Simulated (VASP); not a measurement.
A run of VASP 6.6.1 is set up as follows.

The input INCAR:

```
SYSTEM = HC20
ALGO = Normal ; DIPOL = 0.5 0.5 0.288
EDIFF = 1E-6 ; ENCUT = 520
GGA = CA ; IDIPOL = 3
ISIF = 2 ; ISMEAR = 0
LASPH = .TRUE. ; LCHARG = .FALSE.
LDIPOL = .TRUE. ; LREAL = Auto
LUSENCCL = .FALSE. ; LWAVE = .FALSE.
NBANDS = 108 ; NELM = 100
PREC = Accurate ; SIGMA = 0.05
```

The input KPOINTS:

```
k-points
0
G
  4 4 1
  0 0 0
```

POSCAR

```
HC20
1.0
    7.2015518731      0.0000000000      0.0000000000
   -3.3194130427      7.7907812636      0.0000000000
    0.0000000000      0.0000000000     22.7916832250
C H
40 2
Direct
    0.2501129010      0.1667043003      0.1755026147
    0.2501129010      0.6667043003      0.1755026147
    0.7501129009      0.1667043003      0.1755026147
    0.7501129009      0.6667043003      0.1755026147
    0.2498870990      0.3332956997      0.1755026147
    0.2498870990      0.8332956997      0.1755026147
    0.7498870990      0.3332956997      0.1755026147
    0.7498870990      0.8332956997      0.1755026147
    0.2501129010      0.4167043003      0.2291325538
    0.2501129010      0.9167043003      0.2291325538
    0.7501129009      0.4167043003      0.2291325538
    0.7501129009      0.9167043003      0.2291325538
    0.2498870990      0.0832956997      0.2291325538
    0.2498870991      0.5832956997      0.2291325538
    0.7498870990      0.0832956997      0.2291325538
    0.7498870990      0.5832956997      0.2291325538
    0.2500458055      0.1676520614      0.2827258575
    0.2500458055      0.6676520614      0.2827258575
    0.7500458055      0.1676520614      0.2827258575
    0.7500458055      0.6676520614      0.2827258575
    0.2499541945      0.3323479386      0.2827258575
    0.2499541945      0.8323479386      0.2827258575
    0.7499541945      0.3323479386      0.2827258575
    0.7499541945      0.8323479386      0.2827258575
    0.2500622594      0.4183368654      0.3365410697
    0.2500622594      0.9183368654      0.3365410697
    0.7500622594      0.4183368654      0.3365410697
    0.7500622594      0.9183368654      0.3365410697
    0.2499377406      0.0816631346      0.3365410697
    0.2499377406      0.5816631346      0.3365410697
    0.7499377406      0.0816631346      0.3365410697
    0.7499377406      0.5816631346      0.3365410697
    0.2501903787      0.1771682769      0.3857408485
    0.2501903787      0.6771682769      0.3857408485
    0.7501903787      0.1771682769      0.3857408485
    0.7501903787      0.6771682769      0.3857408485
    0.2498096213      0.3228317231      0.3857408485
    0.2498096213      0.8228317231      0.3857408485
    0.7498096213      0.3228317231      0.3857408485
    0.7498096213      0.8228317231      0.3857408485
    0.9998096213      0.2345629937      0.4195251018
    0.9998096213      0.4111004525      0.4195251018
```

Potentials or basis: VASP PAW LDA potentials, release 64 (C, H).

The run is started by

```bash
$ cat potpaw_LDA.64/C/POTCAR potpaw_LDA.64/H/POTCAR > POTCAR
$ mpirun -np 1 vasp_std > vasp.out
```

(1) What does it give for the largest force?

(2) What does it give for the band gap on the k mesh?

Answers

(1) 7.155 eV/Å.

(2) 0.04 eV (least direct gap 0.06 eV).

Timing: the LDA single point behind this (42 atoms in its input) needed 3.5 min (wall time) on one NVIDIA H100 GPU, with one MPI rank of AMD EPYC 7R13 (Zen 3). The host and GPU were shared, so the time is rough.
